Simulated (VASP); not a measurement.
# AlSi8O16 (a cell with a defect) in VASP: notebook

AlSi8O16 (a cell with a defect) is run at these levels: PBE, LDA; tasks: single point.

Everything below comes from runs of VASP 6.6.1. Logs are shortened: lines on timing, memory, paths and dates and some standing lists are left out, and cuts for length are marked.

### Step 1. The cell of the first run

The cell holds a defect, 25 atoms: a = 8.726 Å, b = 8.726 Å, c = 7.186 Å, α = 65.69°, β = 65.69°, γ = 48.63°.

### Step 2. Single point, PBE

File INCAR:

```
PREC     = Accurate       # precision mode
ENCUT    = 520            # plane-wave cutoff, eV
EDIFF    = 1E-6           # SCF threshold, eV
ISMEAR   = -1             # smearing method
SIGMA    = 0.01           # smearing width, eV
LREAL    = False          # projectors in reciprocal space
LASPH    = True           # aspherical terms in the spheres
NELM     = 120            # most SCF steps
ALGO     = Normal         # electronic algorithm
ISIF     = 2              # what is computed and relaxed
LWAVE    = False          # write WAVECAR
LCHARG   = False          # write CHGCAR
GGA      = PE             # functional
NBANDS   = 84             # bands
NELECT   = 128.0        
GGA_COMPAT= False
```

File KPOINTS:

```
regular mesh
0
Gamma
  1 1 1
```

File POSCAR:

```
AlSi8O16
1.0
    0.0000000000      5.0813926894      7.0944098913
    5.0813926894      0.0000000000      7.0944098913
    5.0813926894      5.0813926894      0.0000000000
Si O Al
8 16 1
Direct
    0.2395421012      0.2645638158      0.4600354330
    0.7142178170      0.7679297979      0.9633671296
    0.0786386595      0.6731212842      0.1115875654
    0.5721313320      0.1634265019      0.6337632344
    0.4319353502      0.8378530888      0.3877363359
    0.9091841929      0.3471341078      0.8890735188
    0.0113036421     -0.0027562513      0.2919292819
    0.5217597287      0.5013280456      0.7747126993
    0.0816622777      0.2501411418      0.6823671317
    0.5874981933      0.7293218335      0.1901469976
    0.5344770360      0.3396526870      0.7051437406
    1.0325480101      0.8392329885      0.2074555069
    0.4189459603      0.2663392082      0.4822501550
    0.8948784947      0.7982510111      0.9632588747
    0.2036424754      0.8608780710      0.4358352486
    0.6881115291      0.3870027245      0.9159735397
   -0.0128640815      0.1930110049      0.1142995716
    0.5330672098      0.6801050122      0.5896907398
    0.3570411085      0.0682003193      0.3563159792
    0.8699672845      0.5665512311      0.8583143670
    0.2515159172      0.6574206588      0.8772928967
    0.8436013471      0.0217170854      0.5316164295
    0.1153707733      0.4700452512      0.2790999154
    0.5619049910      0.9850154034      0.8216621615
    0.0514621302     -0.1663868136      0.7012954413
```

Potentials or basis: VASP PAW PBE potentials, release 64 (Si, O, Al).

Started as:

```
> cat potpaw_PBE.64/Si/POTCAR potpaw_PBE.64/O/POTCAR potpaw_PBE.64/Al/POTCAR > POTCAR
> mpirun -np 1 vasp_gam > vasp.out
```

OUTCAR:

```text
PREC = Accurate
   ENCUT = 520
   EDIFF = 1E-6
   ISMEAR = -1
   LREAL = False
   LASPH = True
   NELM = 120
   ISIF = 2
   GGA = PE
   NELECT = 128.0

 ion  position               nearest neighbor table
   1  0.240  0.265  0.460-  19 1.63  13 1.65   9 1.65  23 1.66   4 3.07   5 3.09   3 3.14
   2  0.714  0.768  0.963-  10 1.60  24 1.61  20 1.61  14 1.76   4 3.01   5 3.02   6 3.04  25 3.05

   3  0.079  0.673  0.112-  23 1.58  12 1.60  21 1.72  14 1.74  25 2.73   1 3.14
   4  0.572  0.163  0.634-  11 1.61  13 1.61  24 1.62  22 1.77   2 3.01   1 3.07
   5  0.432  0.838  0.388-  19 1.59  10 1.61  18 1.61  15 1.76   8 3.00   2 3.02   1 3.09  25 3.17

   6  0.909  0.347  0.889-  20 1.64   9 1.64  16 1.66  17 1.67   2 3.04   8 3.05   7 3.12
   7  0.011  0.997  0.292-  17 1.59  12 1.60  22 1.72  15 1.75  25 2.75   6 3.12
   8  0.522  0.501  0.775-  11 1.61  16 1.61  18 1.61  21 1.76   5 3.00   6 3.05  25 3.21
   9  0.082  0.250  0.682-   6 1.64   1 1.65
  10  0.587  0.729  0.190-   2 1.60   5 1.61
  11  0.534  0.340  0.705-   4 1.61   8 1.61
  12  0.033  0.839  0.207-   3 1.60   7 1.60
  13  0.419  0.266  0.482-   4 1.61   1 1.65
  14  0.895  0.798  0.963-   3 1.74   2 1.76  25 1.86
  15  0.204  0.861  0.436-   7 1.75   5 1.76  25 1.85
  16  0.688  0.387  0.916-   8 1.61   6 1.66
  17  0.987  0.193  0.114-   7 1.59   6 1.67
  18  0.533  0.680  0.590-   5 1.61   8 1.61
  19  0.357  0.068  0.356-   5 1.59   1 1.63
  20  0.870  0.567  0.858-   2 1.61   6 1.64
  21  0.252  0.657  0.877-   3 1.72   8 1.76  25 1.92
  22  0.844  0.022  0.532-   7 1.72   4 1.77  25 1.93
  23  0.115  0.470  0.279-   3 1.58   1 1.66
  24  0.562  0.985  0.822-   2 1.61   4 1.62
  25  0.051  0.834  0.701-  15 1.85  14 1.86  21 1.92  22 1.93   3 2.73   7 2.75   2 3.05   5 3.17
                             8 3.21

  LATTYP: Found a body centered tetragonal cell.
 ALAT       =     7.1861744571
 C/A-ratio  =     1.9744608021

  Lattice vectors:

 A1 = (  -5.0813926894,   0.0000000000,   7.0944098913)
 A2 = (   5.0813926894,   0.0000000000,   7.0944098913)
 A3 = (   0.0000000000,   5.0813926894,  -7.0944098913)

Analysis of symmetry for initial positions (statically):
=====================================================================
 Subroutine PRICEL returns:
 Original cell was already a primitive cell.

 Routine SETGRP: Setting up the symmetry group for a
 body centered tetragonal supercell.

 Subroutine GETGRP returns: Found  1 space group operations
 (whereof  1 operations were pure point group operations)
 out of a pool of 16 trial point group operations.

The static configuration has the point symmetry C_1 .

Analysis of symmetry for dynamics (positions and initial velocities):
=====================================================================
 Subroutine PRICEL returns:
 Original cell was already a primitive cell.

 Routine SETGRP: Setting up the symmetry group for a
 body centered tetragonal supercell.

 Subroutine GETGRP returns: Found  1 space group operations
 (whereof  1 operations were pure point group operations)
 out of a pool of 16 trial point group operations.

The dynamic configuration has the point symmetry C_1 .

 Subroutine INISYM returns: Found  1 space group operations
 (whereof  1 operations are pure point group operations),
 and found     1 'primitive' translations

----------------------------------------------------------------------------------------

                                     Primitive cell

  volume of cell :     366.3632

  direct lattice vectors                    reciprocal lattice vectors
     0.000000000  5.081392689  7.094409891    -0.098398221  0.098398221  0.070478025
     5.081392689  0.000000000  7.094409891     0.098398221 -0.098398221  0.070478025
     5.081392689  5.081392689  0.000000000     0.098398221  0.098398221 -0.070478025

  length of vectors
     8.726465686  8.726465686  7.186174457     0.155985806  0.155985806  0.155985806

  position of ions in fractional coordinates (direct lattice)
     0.239542101  0.264563816  0.460035433
     0.714217817  0.767929798  0.963367130
     0.078638660  0.673121284  0.111587565
     0.572131332  0.163426502  0.633763234
     0.431935350  0.837853089  0.387736336
     0.909184193  0.347134108  0.889073519
[... 17 lines left out ...]
     0.561904991  0.985015403  0.821662162
     0.051462130  0.833613186  0.701295441

  ion indices of the primitive-cell ions
   primitive index   ion index
                 1           1
                 2           2
                 3           3
                 4           4
                 5           5
                 6           6
[... 17 lines left out ...]
                24          24
                25          25

----------------------------------------------------------------------------------------

 KPOINTS: regular mesh

Automatic generation of k-mesh.
 Grid dimensions read from file:
 generate k-points for:    1    1    1

 Generating k-lattice:

  Cartesian coordinates                     Fractional coordinates (reciprocal lattice)
    -0.098398221  0.098398221  0.070478025     1.000000000  0.000000000  0.000000000
     0.098398221 -0.098398221  0.070478025     0.000000000  1.000000000  0.000000000
     0.098398221  0.098398221 -0.070478025    -0.000000000 -0.000000000  1.000000000

  Length of vectors
     0.155985806  0.155985806  0.155985806

  Shift w.r.t. Gamma in fractional coordinates (k-lattice)
     0.000000000  0.000000000  0.000000000

 Subroutine IBZKPT returns following result:
 ===========================================

 Found      1 irreducible k-points:

 Following reciprocal coordinates:
            Coordinates               Weight
  0.000000  0.000000  0.000000      1.000000
   k-points           NKPTS =      1   k-points in BZ     NKDIM =      1   number of bands    NBANDS=     84
   number of dos      NEDOS =    301   number of ions     NIONS =     25
   total plane-waves  NPLWV = 264600
   dimension x,y,z NGX =    70 NGY =   70 NGZ =   54
   dimension x,y,z NGXF=   140 NGYF=  140 NGZF=  108
   ions per type =               8  16   1
   NGX,Y,Z   is equivalent  to a cutoff of  13.34, 13.34, 12.49 a.u.
   NGXF,Y,Z  is equivalent  to a cutoff of  26.67, 26.67, 24.98 a.u.
 SYSTEM =  unknown system
   PREC   = accura    normal or accurate (medium, high low for compatibility)
   ISTART =      0    job   : 0-new  1-cont  2-samecut
   ICHARG =      2    charge: 1-file 2-atom 10-const
   ISPIN  =      1    spin polarized calculation?
   LNONCOLLINEAR =      F non collinear calculations
   LSORBIT =      F    spin-orbit coupling
   LASPH  =      T    aspherical Exc in radial PAW
   ENCUT  =  520.0 eV  38.22 Ry    6.18 a.u.  16.23 16.23 13.36*2*pi/ulx,y,z
   NELM   =    120;   NELMIN=  2; NELMDL= -5     # of ELM steps
   EDIFF  = 0.1E-05   stopping-criterion for ELM
   LREAL  =      F    real-space projection
[... 7 lines left out ...]
   TEBEG  =    0.0;   TEEND  =   0.0 temperature during run
   PSTRESS=    0.0 pullay stress
   NELECT =     128.0000    total number of electrons
   NUPDOWN=      -1.0000    fix difference up-down
   EMIN   =  10.00;   EMAX   =-10.00  energy-range for DOS
   EFERMI =   0.00;   METHOD = LEGACY
   ISMEAR =    -1;   SIGMA  =   0.01  broadening in eV -4-tet -1-fermi 0-gaus
   EFERMI_NEDOS =   21; number of points for ismear=-14 and -15
   IALGO  =     38    algorithm
   IMIX   =      4    mixing-type and parameters
     AMIX     =   0.40;   BMIX     =  1.00
     AMIX_MAG =   1.60;   BMIX_MAG =  1.00
  volume/ion in A,a.u.               =      14.65        98.89
  Fermi-wavevector in a.u.,A,eV,Ry     =   1.153031  2.178912 18.088672  1.329480
  Thomas-Fermi vector in A             =   2.289678
   LORBIT       =      0    0 simple, 1 ext, 2 COOP (PROOUT), +10 PAW based schemes
   GGA     = PE    functional components
   LHFCALC =     F    Hartree Fock is set to
   AEXX    =    0.0000 exact exchange contribution
   IVDW    =     0    specifies the selected vdW correction
   LEPSILON=     F    determine dielectric tensor
   LRPA    =     F    only Hartree local field effects (RPA)
 non-spin polarized calculation
  energy-cutoff  :      520.00
  volume of cell :      366.36
 maximum number of plane-waves:      4932
 NGX is ok and might be reduce to    70

 number of electron     128.0000001 magnetization

 Free energy of the ion-electron system (eV)
  ---------------------------------------------------
  ext. energy  EPLUGINS =         0.00000000
  ---------------------------------------------------
  free energy    TOTEN  =      -201.25920487 eV

  energy without entropy =     -201.25920487  energy(sigma->0) =     -201.25920487

 E-fermi :   0.4867     XC(G=0):  -8.2143

 val. band max:        0.1996116262   @ k =   0.0000   0.0000   0.0000
 cond. band min:       4.1813401196   @ k =   0.0000   0.0000   0.0000
 fundamental gap:      3.9817284934
 Fermi energy:         0.4867457661

 k-point     1 :       0.0000    0.0000    0.0000
  band No.  band energies     occupation
      1     -19.7826      2.00000
      2     -19.3044      2.00000
      3     -18.5859      2.00000
      4     -18.4304      2.00000
      5     -18.3358      2.00000
      6     -18.1746      2.00000
[... 68 lines left out ...]
     75       9.1146      0.00000
     76       9.2084      0.00000
 [bands above 76 left out]

------------------------ aborting loop because EDIFF is reached ----------------------------------------

  FORCE on cell =-STRESS in cart. coord.  units (eV):
  Direction    XX          YY          ZZ          XY          YZ          ZX
  --------------------------------------------------------------------------------------
  -------------------------------------------------------------------------------------
  Total      -22.5092326    -34.3789465    -26.2827833     -0.6099091     -0.7589723      3.1355914
  in kB      -98.4372522   -150.3458194   -114.9397235     -2.6672511     -3.3191333     13.7125512
  external PRESSURE =    -121.2409317 kB  Pullay stress =       0.0000000 kB

 VOLUME and BASIS-vectors are now :
 -----------------------------------------------------------------------------
  energy-cutoff  :      520.00
  volume of cell :      366.36
      direct lattice vectors                 reciprocal lattice vectors
     0.000000000  5.081392689  7.094409891    -0.098398221  0.098398221  0.070478025
     5.081392689  0.000000000  7.094409891     0.098398221 -0.098398221  0.070478025
     5.081392689  5.081392689  0.000000000     0.098398221  0.098398221 -0.070478025

 POSITION                                       TOTAL-FORCE (eV/Angst)
 -----------------------------------------------------------------------------------
      3.68197      3.55483      3.57633        -0.010520     -0.040985      0.005869
      8.79740      8.52447     10.51496        -0.010880      0.016341      0.007676
      3.98741      0.96661      5.33329         0.046843     -0.017620      0.021658
      4.05083      6.12762      5.21835         0.020320     -0.027692      0.041252
      6.22770      4.16507      9.00840        -0.019182      0.005710     -0.001589
      6.28166      9.13765      8.91284        -0.011144      0.042922     -0.007383
[... 17 lines left out ...]
      9.18044      7.03045     10.97449         0.000899      0.028579      0.002822
      7.79947      3.82506      6.27909        -0.008708     -0.005532     -0.001740
 -----------------------------------------------------------------------------------
    total drift:                               -0.000220      0.000394     -0.000349

  FREE ENERGIE OF THE ION-ELECTRON SYSTEM (eV)
  ---------------------------------------------------
  free  energy   TOTEN  =      -201.2592048736 eV

  energy  without entropy=     -201.2592048736  energy(sigma->0) =     -201.25920487
```

Wall time 83 s (1 thread of Intel Xeon 8481C, shared host); peak memory 0.56 GiB.

Results:

* Free energy: -201.2592 eV
* Largest force: 0.060 eV/Å

Forces in eV/Å, atoms in the order of the input:
```
Si  -0.011 -0.041  0.006
Si  -0.011  0.016  0.008
Si   0.047 -0.018  0.022
Si   0.020 -0.028  0.041
Si  -0.019  0.006 -0.002
Si  -0.011  0.043 -0.007
Si  -0.026  0.013 -0.031
Si  -0.002  0.012 -0.024
O    0.008  0.001  0.015
O    0.015 -0.003  0.008
O   -0.002 -0.007 -0.005
O   -0.015  0.001 -0.002
O    0.007  0.010 -0.019
O    0.007  0.020 -0.001
O    0.013 -0.002 -0.011
O    0.014 -0.011  0.005
O   -0.011 -0.052  0.013
O   -0.005 -0.028 -0.015
O    0.010 -0.012  0.003
O    0.009 -0.013  0.010
O   -0.012 -0.014  0.005
O   -0.010  0.027  0.000
O   -0.005  0.056 -0.021
O    0.001  0.029  0.003
Al  -0.009 -0.006 -0.002
```

Caveat: the k points lie up to 0.98 Å⁻¹ apart, too coarse for converged energies, forces and pressures; the cell carries a net charge on a neutralising background, which shifts energy and pressure; the cell is charged against a uniform background, so pressure and absolute levels hang on convention.

[end of part 1 of 2]
